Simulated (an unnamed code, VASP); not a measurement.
## One calculation of BH12C4N, two programs

```
B H C N
1.0
     5.36826   -0.04911    0.01477
     1.49861    5.30792   -0.01134
     0.73261    1.29418    9.63346
B H C N
2 24 8 2
Direct
  0.81913 0.76388 0.09781
  0.18087 0.23612 0.90219
  0.40183 0.50284 0.27284
  0.59817 0.49716 0.72716
  0.73489 0.57401 0.12357
  0.26511 0.42599 0.87643
  0.11327 0.39685 0.29329
  0.88673 0.60315 0.70671
  0.20860 0.81307 0.08606
  0.79140 0.18693 0.91394
  0.12783 0.67982 0.46874
  0.87217 0.32018 0.53126
  0.79331 0.84808 0.97438
  0.20669 0.15192 0.02562
  0.15853 0.92430 0.33563
  0.84147 0.07570 0.66437
  0.20580 0.52662 0.05625
  0.79420 0.47338 0.94375
  0.70322 0.99489 0.42744
  0.29678 0.00511 0.57256
  0.69177 0.69489 0.38939
  0.30823 0.30511 0.61061
  0.48803 0.02717 0.20002
  0.51197 0.97283 0.79998
  0.76645 0.14082 0.17683
  0.23355 0.85918 0.82317
  0.19074 0.56426 0.26636
  0.80926 0.43574 0.73364
  0.07143 0.76241 0.36242
  0.92857 0.23759 0.63758
  0.77742 0.85592 0.35404
  0.22258 0.14408 0.64596
  0.69987 0.96576 0.20504
  0.30013 0.03424 0.79496
  0.12562 0.66456 0.11924
  0.87438 0.33544 0.88076
```

Alike in both runs: functional PBE; dispersion D3(BJ); k mesh 4 × 4 × 2; occupations gaussian, width 0.1 eV; no spin polarisation.

The unnamed code relaxed the structure, and its values are those at the end. VASP's run is a single point on that final structure, the one shown.

|  | VASP | unnamed code |
| --- | --- | --- |
| version | VASP 6.6.1 | unnamed code |
| potentials or method | VASP PAW PBE potentials, release 64 (B, H, C, N) | scalar-relativistic, plane waves, PAW |
| plane-wave cutoff (eV) | 520 | 420 |
| valence electrons in the cell | 72 | 72 |

|  | VASP | unnamed code | unnamed code less VASP |
| --- | --- | --- | --- |
| gap on the k mesh at the Fermi level (eV) | 5.43 | 5.43 | +0.002 |
| least direct gap on the mesh (eV) | 5.72 | 5.72 | +0.002 |
| pressure (GPa) | -0.3 | -0.2 | +0.07 |
| rms of the force components (eV/Å) | 0.012 | 0.014 | +0.0020 |

How long it took:

|  | unnamed code | VASP |
| --- | --- | --- |
| wall time | 43 s | not given |
| run on | 8 threads | 1 core |
| processor | AMD EPYC 7R43 (Zen 3) | Intel Xeon Platinum 8259CL (Skylake/Cascade Lake) |
| launch command | `dft run input.yaml --threads 8 --pin off --max-ram 16384MiB --backend cpu --events-out ev --progress --plain --runs-dir out` | `mpirun -np 1 vasp_std > vasp.out` |

Each time is that of a single run on a shared host, so it is rough. The unnamed code's time covers its whole relaxation, of 8 steps. The unnamed code was a development build. These times show the scale of the cost.
